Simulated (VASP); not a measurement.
# ZrSi2 in VASP: a series of runs

The runs below take ZrSi2 through single point, with PBE.

All numbers are computed with VASP 6.6.1; they aren't measurements. Logs are shortened: lines on timing, memory, paths and dates and some standing lists are left out, and cuts for length are marked.

## 1. The cell of the first run

The typed cell holds 6 atoms: a = 3.868 Å, b = 3.868 Å, c = 7.390 Å, α = 105.16°, β = 90.00°, γ = 90.00°.

## 2. Single point, PBE

File INCAR:

```
PREC = Accurate ; ENCUT = 500
EDIFF = 1E-6 ; ISMEAR = 0
SIGMA = 0.1 ; LREAL = False
LASPH = True ; NELM = 120
ALGO = Normal ; ISIF = 2
LWAVE = False ; LCHARG = False
GGA = PE ; NBANDS = 29
GGA_COMPAT = False
```

File KPOINTS:

```
regular mesh
0
Gamma
  9 9 5
```

File POSCAR:

```
ZrSi2
1.0
    3.8679403874      0.0000000000      0.0000000000
    0.0000000000      3.8679403607      0.0004546689
    0.0000000000     -1.9331483226      7.1327544707
Zr Si
2 4
Direct
    0.2500000000      0.1033852016      0.2068005119
    0.7500000000      0.8966147984      0.7931994881
    0.7500000000      0.5552341331      0.1105340131
    0.2500000000      0.4447658669      0.8894659869
    0.2500000000      0.7497604636      0.5000178388
    0.7500000000      0.2502395364      0.4999821612
```

Potentials or basis: VASP PAW PBE potentials, release 64 (Zr_sv, Si).

Launch:

```
$ cat potpaw_PBE.64/Zr_sv/POTCAR potpaw_PBE.64/Si/POTCAR > POTCAR
$ mpirun -np 1 vasp_std > vasp.out
```

OUTCAR:

```text
PREC = Accurate
   ENCUT = 500
   EDIFF = 1E-6
   ISMEAR = 0
   LREAL = False
   LASPH = True
   NELM = 120
   ISIF = 2
   GGA = PE

 ion  position               nearest neighbor table
   1  0.250  0.103  0.207-   3 2.82   3 2.82   3 2.82   3 2.82   5 2.85   6 2.85   6 2.85   5 2.85
                             4 2.98   4 2.98   2 3.53   2 3.53
   2  0.750  0.897  0.793-   4 2.82   4 2.82   4 2.82   4 2.82   6 2.85   5 2.85   5 2.85   6 2.85
                             3 2.98   3 2.98   1 3.53   1 3.53
   3  0.750  0.555  0.111-   4 2.50   4 2.50   1 2.82   1 2.82   1 2.82   1 2.82   2 2.98   2 2.98

   4  0.250  0.445  0.889-   3 2.50   3 2.50   2 2.82   2 2.82   2 2.82   2 2.82   1 2.98   1 2.98

   5  0.250  0.750  0.500-   6 2.73   6 2.73   6 2.74   6 2.74   1 2.85   2 2.85   2 2.85   1 2.85

   6  0.750  0.250  0.500-   5 2.73   5 2.73   5 2.74   5 2.74   2 2.85   1 2.85   1 2.85   2 2.85

  LATTYP: Found a simple monoclinic cell.
 ALAT       =     3.8679403874
 B/A-ratio  =     1.0000000000
 C/A-ratio  =     1.9105976268
 COS(beta)  =    -0.2614735514

  Lattice vectors:

 A1 = (   0.0000000000,   3.8679403607,   0.0004546689)
 A2 = (  -3.8679403874,   0.0000000000,   0.0000000000)
 A3 = (   0.0000000000,  -1.9331483226,   7.1327544707)

Analysis of symmetry for initial positions (statically):
=====================================================================
 Subroutine PRICEL returns:
 Original cell was already a primitive cell.

 Routine SETGRP: Setting up the symmetry group for a
 simple monoclinic supercell.

 Subroutine GETGRP returns: Found  4 space group operations
 (whereof  2 operations were pure point group operations)
 out of a pool of  4 trial point group operations.

The static configuration has the point symmetry S_2 .
 The point group associated with its full space group is C_2h.

Analysis of symmetry for dynamics (positions and initial velocities):
=====================================================================
 Subroutine PRICEL returns:
 Original cell was already a primitive cell.

 Routine SETGRP: Setting up the symmetry group for a
 simple monoclinic supercell.

 Subroutine GETGRP returns: Found  4 space group operations
 (whereof  2 operations were pure point group operations)
 out of a pool of  4 trial point group operations.

The dynamic configuration has the point symmetry S_2 .
 The point group associated with its full space group is C_2h.

 Subroutine INISYM returns: Found  4 space group operations
 (whereof  2 operations are pure point group operations),
 and found     1 'primitive' translations

----------------------------------------------------------------------------------------

                                     Primitive cell

  volume of cell :     106.7163

  direct lattice vectors                    reciprocal lattice vectors
     3.867940387  0.000000000  0.000000000     0.258535525  0.000000000  0.000000000
     0.000000000  3.867940361  0.000454669     0.000000000  0.258527291  0.070067125
     0.000000000 -1.933148323  7.132754471     0.000000000 -0.000016480  0.140193826

  length of vectors
     3.867940387  3.867940387  7.390077725     0.258535525  0.267853994  0.140193827

  position of ions in fractional coordinates (direct lattice)
     0.250000000  0.103385202  0.206800512
     0.750000000  0.896614798  0.793199488
     0.750000000  0.555234133  0.110534013
     0.250000000  0.444765867  0.889465987
     0.250000000  0.749760464  0.500017839
     0.750000000  0.250239536  0.499982161

  ion indices of the primitive-cell ions
   primitive index   ion index
                 1           1
                 2           2
                 3           3
                 4           4
                 5           5
                 6           6

----------------------------------------------------------------------------------------

 KPOINTS: regular mesh

Automatic generation of k-mesh.
 Grid dimensions read from file:
 generate k-points for:    9    9    5

 Generating k-lattice:

  Cartesian coordinates                     Fractional coordinates (reciprocal lattice)
     0.028726169  0.000000000  0.000000000     0.111111111  0.000000000  0.000000000
     0.000000000  0.028725255  0.007785236     0.000000000  0.111111111  0.000000000
     0.000000000 -0.000003296  0.028038765     0.000000000  0.000000000  0.200000000

  Length of vectors
     0.028726169  0.029761555  0.028038765

  Shift w.r.t. Gamma in fractional coordinates (k-lattice)
     0.000000000  0.000000000  0.000000000

 Subroutine IBZKPT returns following result:
 ===========================================

 Found    115 irreducible k-points:

 Following reciprocal coordinates:
            Coordinates               Weight
  0.000000  0.000000  0.000000      1.000000
  0.111111  0.000000  0.000000      2.000000
  0.222222  0.000000  0.000000      2.000000
  0.333333  0.000000  0.000000      2.000000
  0.444444  0.000000  0.000000      2.000000
  0.000000  0.111111 -0.000000      2.000000
[... 16 lines left out ...]
  0.222222  0.444444 -0.000000      4.000000
  0.333333  0.444444 -0.000000      4.000000
 [... further k-points ...]
   k-points           NKPTS =    115   k-points in BZ     NKDIM =    115   number of bands    NBANDS=     29
   number of dos      NEDOS =    301   number of ions     NIONS =      6
   total plane-waves  NPLWV =  42336
   dimension x,y,z NGX =    28 NGY =   28 NGZ =   54
   dimension x,y,z NGXF=    56 NGYF=   56 NGZF=  108
   ions per type =               2   4
   NGX,Y,Z   is equivalent  to a cutoff of  12.03, 12.03, 12.15 a.u.
   NGXF,Y,Z  is equivalent  to a cutoff of  24.07, 24.07, 24.30 a.u.
 SYSTEM =  unknown system
   PREC   = accura    normal or accurate (medium, high low for compatibility)
   ISTART =      0    job   : 0-new  1-cont  2-samecut
   ICHARG =      2    charge: 1-file 2-atom 10-const
   ISPIN  =      1    spin polarized calculation?
   LNONCOLLINEAR =      F non collinear calculations
   LSORBIT =      F    spin-orbit coupling
   LASPH  =      T    aspherical Exc in radial PAW
   ENCUT  =  500.0 eV  36.75 Ry    6.06 a.u.   7.05  7.05 13.47*2*pi/ulx,y,z
   NELM   =    120;   NELMIN=  2; NELMDL= -5     # of ELM steps
   EDIFF  = 0.1E-05   stopping-criterion for ELM
   LREAL  =      F    real-space projection
   EDIFFG = 0.1E-04   stopping-criterion for IOM
   NSW    =      0    number of steps for IOM
   IBRION =     -1    ionic relax: 0-MD 1-quasi-New 2-CG
   NFREE  =      0    steps in history (QN), initial steepest desc. (CG)
   ISIF   =      2    stress and relaxation
   ISYM   =      2    0-nonsym 1-usesym 2-fastsym
   POTIM  = 0.5000    time-step for ionic-motion
   TEBEG  =    0.0;   TEEND  =   0.0 temperature during run
   PSTRESS=    0.0 pullay stress
   NELECT =      40.0000    total number of electrons
   NUPDOWN=      -1.0000    fix difference up-down
   EMIN   =  10.00;   EMAX   =-10.00  energy-range for DOS
   EFERMI =   0.00;   METHOD = LEGACY
   ISMEAR =     0;   SIGMA  =   0.10  broadening in eV -4-tet -1-fermi 0-gaus
   EFERMI_NEDOS =   21; number of points for ismear=-14 and -15
   IALGO  =     38    algorithm
   IMIX   =      4    mixing-type and parameters
     AMIX     =   0.40;   BMIX     =  1.00
     AMIX_MAG =   1.60;   BMIX_MAG =  1.00
  volume/ion in A,a.u.               =      17.79       120.03
  Fermi-wavevector in a.u.,A,eV,Ry     =   1.180369  2.230575 18.956615  1.393272
  Thomas-Fermi vector in A             =   2.316663
   LORBIT       =      0    0 simple, 1 ext, 2 COOP (PROOUT), +10 PAW based schemes
   GGA     = PE    functional components
   LHFCALC =     F    Hartree Fock is set to
   AEXX    =    0.0000 exact exchange contribution
   IVDW    =     0    specifies the selected vdW correction
   LEPSILON=     F    determine dielectric tensor
   LRPA    =     F    only Hartree local field effects (RPA)
 non-spin polarized calculation
 Gauss-broadening in eV      SIGMA  =   0.10
  energy-cutoff  :      500.00
  volume of cell :      106.72
 maximum number of plane-waves:      2727
   NGX = 15   NGY = 15   NGZ = 27

 number of electron      40.0000000 magnetization

 Free energy of the ion-electron system (eV)
  ---------------------------------------------------
  ext. energy  EPLUGINS =         0.00000000
  ---------------------------------------------------
  free energy    TOTEN  =       -42.35961863 eV

  energy without entropy =      -42.35014936  energy(sigma->0) =      -42.35488400

 E-fermi :   9.2348     XC(G=0): -11.0159

 val. band max:        9.2242545258   @ k =   0.0000   0.2222   0.2000
 cond. band min:       9.2372689890   @ k =   0.1111   0.1111   0.2000
 fundamental gap:      0.0130144632
 Fermi energy:         9.2348239167

 k-point     1 :       0.0000    0.0000    0.0000
  band No.  band energies     occupation
      1     -39.6432      2.00000
      2     -39.6276      2.00000
      3     -17.8021      2.00000
      4     -17.7259      2.00000
      5     -17.7116      2.00000
      6     -17.6993      2.00000
[... 21 lines left out ...]
     28      11.8272      0.00000
     29      12.8261      0.00000

 k-point     2 :       0.1111    0.0000    0.0000
  band No.  band energies     occupation
      1     -39.6422      2.00000
      2     -39.6275      2.00000
      3     -17.7986      2.00000
      4     -17.7266      2.00000
      5     -17.7239      2.00000
      6     -17.6989      2.00000
[... 21 lines left out ...]
     28      12.3594      0.00000
     29      12.9478      0.00000

 k-point     3 :       0.2222    0.0000    0.0000
  band No.  band energies     occupation
      1     -39.6395      2.00000
      2     -39.6275      2.00000
      3     -17.7931      2.00000
      4     -17.7609      2.00000
      5     -17.7186      2.00000
      6     -17.6982      2.00000
[... 638 lines left out ...]
      5     -17.7722      2.00000
      6     -17.7479      2.00000
[... 21 lines left out ...]
     28      13.3373      0.00000
     29      13.8948      0.00000

 k-point    24 :       0.3333    0.4444   -0.0000
  band No.  band energies     occupation
      1     -39.6311      2.00000
      2     -39.6235      2.00000
      3     -17.8185      2.00000
      4     -17.7974      2.00000
      5     -17.7830      2.00000
      6     -17.7812      2.00000
[... 21 lines left out ...]
     28      13.1584      0.00000
     29      13.9625      0.00000

 [... further k-points ...]

------------------------ aborting loop because EDIFF is reached ----------------------------------------

  FORCE on cell =-STRESS in cart. coord.  units (eV):
  Direction    XX          YY          ZZ          XY          YZ          ZX
  --------------------------------------------------------------------------------------
  -------------------------------------------------------------------------------------
  Total       -7.9096764     -6.7060251      0.0148636      0.0000000     -0.0000763      0.0000000
  in kB     -118.7513750   -100.6804400      0.2231541      0.0000000     -0.0011457      0.0000000
  external PRESSURE =     -73.0695536 kB  Pullay stress =       0.0000000 kB

 VOLUME and BASIS-vectors are now :
 -----------------------------------------------------------------------------
  energy-cutoff  :      500.00
  volume of cell :      106.72
      direct lattice vectors                 reciprocal lattice vectors
     3.867940387  0.000000000  0.000000000     0.258535525  0.000000000  0.000000000
     0.000000000  3.867940361  0.000454669     0.000000000  0.258527291  0.070067125
     0.000000000 -1.933148323  7.132754471     0.000000000 -0.000016480  0.140193826

 POSITION                                       TOTAL-FORCE (eV/Angst)
 -----------------------------------------------------------------------------------
      0.96699      0.00011      1.47510        -0.000000     -0.000295     -0.004403
      2.90096      1.93468      5.65810        -0.000000      0.000295      0.004403
      2.90096      1.93393      0.78866        -0.000000      0.000151     -0.007391
      0.96699      0.00086      6.34454         0.000000     -0.000151      0.007391
      0.96699      1.93342      3.56685        -0.000000      0.000346     -0.000284
      2.90096      0.00137      3.56636        -0.000000     -0.000346      0.000284
 -----------------------------------------------------------------------------------
    total drift:                                0.000000      0.000000     -0.000000

  FREE ENERGIE OF THE ION-ELECTRON SYSTEM (eV)
  ---------------------------------------------------
  free  energy   TOTEN  =       -42.3596186319 eV

  energy  without entropy=      -42.3501493594  energy(sigma->0) =      -42.35488400
```

Run time: 5.7 min. Hardware: 1 thread of Oxide Virtual Turin-like, shared host; peak memory 0.35 GiB.

What came out:

- Free energy: -42.3596 eV
- Pressure: -7.3 GPa
- Largest force: 0.007 eV/Å
- Band gap on the k mesh: zero (bands 20 and 21 overlap by 0.60 eV)

Forces on the atoms (eV/Å):
```
Zr   0.000  0.000 -0.004
Zr   0.000  0.000  0.004
Si   0.000  0.000 -0.007
Si   0.000  0.000  0.007
Si   0.000  0.000  0.000
Si   0.000  0.000  0.000
```

Stress tensor (GPa, compression positive):
```
-11.88   0.00   0.00
  0.00 -10.07   0.00
  0.00   0.00   0.02
```

Levels at points of the mesh, in eV from the Fermi level:
```csv
k point,band 16,band 17,band 18,band 19,band 20,band 21,band 22,band 23,band 24,band 25
"(0.00, 0.00, 0.00)",-2.39,-2.38,-1.98,-1.95,-0.06,0.84,1.42,1.49,1.79,1.84
```

Caveat: the stress differs along the axes, from -12 to 0 GPa.

## 3. Single point, PBE

This run uses another cell than the first one, of 17.43 Å³/atom.

File INCAR:

```
  PREC = Accurate
  ENCUT = 500
  EDIFF = 1E-6
  ISMEAR = 0
  SIGMA = 0.1
  LREAL = F
  LASPH = T
  NELM = 120
  ALGO = Normal
  ISIF = 2
  LWAVE = F
  LCHARG = T
  GGA = PE
  LELF = T
  LVHAR = T
  NBANDS = 29
  ISYM = 0
  GGA_COMPAT = F
```

File KPOINTS:

```
Automatic mesh
0
Gamma
  9 9 5
```

File POSCAR:

```
ZrSi2
1.0
    3.8679403874      0.0000000000      0.0000000000
    0.0000000000      3.8679403874      0.0000000000
    0.0000000000     -1.9339701937      6.9916740785
Zr Si
2 4
Direct
    0.2500000000      0.1053392126      0.2106784252
    0.7500000000      0.8946607874      0.7893215748
    0.7500000000      0.5530887127      0.1061774253
    0.2500000000      0.4469112873      0.8938225747
    0.2500000000      0.7497111855      0.4994223711
    0.7500000000      0.2502888145      0.5005776289
```

Potentials or basis: VASP PAW PBE potentials, release 64 (Zr_sv, Si).

Launch:

```
$ cat potpaw_PBE.64/Zr_sv/POTCAR potpaw_PBE.64/Si/POTCAR > POTCAR
$ mpirun -np 1 vasp_std > vasp.out
```

It took 8.2 min on 1 thread of Oxide Virtual Turin-like, shared host; peak memory 0.5 GiB.

Results (log left out):

```yaml
Free_energy: -42.2943 eV
Pressure: -4.6 GPa
Largest_force: 0.631 eV/Å
Band_gap_on_the_k_mesh: zero (bands 20 and 21 overlap by 0.63 eV)
```

Forces on the atoms (eV/Å):
```
Zr   0.000  0.007 -0.631
Zr   0.000 -0.007  0.631
Si   0.000 -0.002  0.375
Si   0.000  0.002 -0.375
Si   0.000 -0.007  0.057
Si   0.000  0.007 -0.057
```

Stress tensor (GPa, compression positive):
```
-10.40   0.00   0.00
  0.00  -9.14   0.00
  0.00   0.00   5.67
```

Levels at points of the mesh, in eV from the Fermi level:
| k point | band 18 | band 19 | band 20 | band 21 | band 22 | band 23 |
| --- | --- | --- | --- | --- | --- | --- |
| (0.00, 0.00, 0.00) | -1.86 | -1.78 | 0.05 | 0.87 | 1.45 | 1.48 |

Caveat: the stress differs along the axes, from -10 to 6 GPa.

## 4. Single point, PBE

File INCAR:

```
SYSTEM = ZrSi2
  ALGO = Normal
  EDIFF = 1E-6
  ENCUT = 500
  GGA = PE
  GGA_COMPAT = .FALSE.
  ISIF = 2
  ISMEAR = 0
  ISYM = 0
  LASPH = .TRUE.
  LCHARG = .TRUE.
  LELF = .TRUE.
  LREAL = .FALSE.
  LVHAR = .TRUE.
  LWAVE = .FALSE.
  NBANDS = 29
  NELM = 120
  PREC = Accurate
  SIGMA = 0.1
```

File KPOINTS:

```
k-points
0
G
  9 9 5
  0 0 0
```

File POSCAR:

```
ZrSi2
1.0
    3.8679403874      0.0000000000      0.0000000000
    0.0000000000      3.8679403607      0.0004546689
    0.0000000000     -1.9331483226      7.1327544707
Zr Si
2 4
Direct
    0.2500000000      0.1033852016      0.2068005119
    0.7500000000      0.8966147984      0.7931994881
    0.7500000000      0.5552341331      0.1105340131
    0.2500000000      0.4447658669      0.8894659869
    0.2500000000      0.7497604636      0.5000178388
    0.7500000000      0.2502395364      0.4999821612
```

Launch:

```
$ cat potpaw_PBE.64/Zr_sv/POTCAR potpaw_PBE.64/Si/POTCAR > POTCAR
$ mpirun -np 1 vasp_std > vasp.out
```

Wall time 9.8 min (1 thread of Oxide Virtual Turin-like, shared host); peak memory 0.51 GiB.

The run converged. Its results:

```
Free energy            : -42.3596 eV
Pressure               : -7.3 GPa
Largest force          : 0.007 eV/Å
Band gap on the k mesh : zero (bands 20 and 21 overlap by 0.60 eV)
```

Forces on the atoms (eV/Å):
```
Zr   0.000  0.000 -0.004
Zr   0.000  0.000  0.004
Si   0.000  0.000 -0.007
Si   0.000  0.000  0.007
Si   0.000  0.000  0.000
Si   0.000  0.000  0.000
```

Stress tensor (GPa, compression positive):
```
-11.88   0.00   0.00
  0.00 -10.07   0.00
  0.00   0.00   0.02
```

Levels at points of the mesh, in eV from the Fermi level:
| k point | band 17 | band 18 | band 19 | band 20 | band 21 | band 22 | band 23 | band 24 |
| --- | --- | --- | --- | --- | --- | --- | --- | --- |
| (0.00, 0.00, 0.00) | -2.38 | -1.98 | -1.95 | -0.06 | 0.84 | 1.42 | 1.49 | 1.79 |

Caveat: the stress differs along the axes, from -12 to 0 GPa.
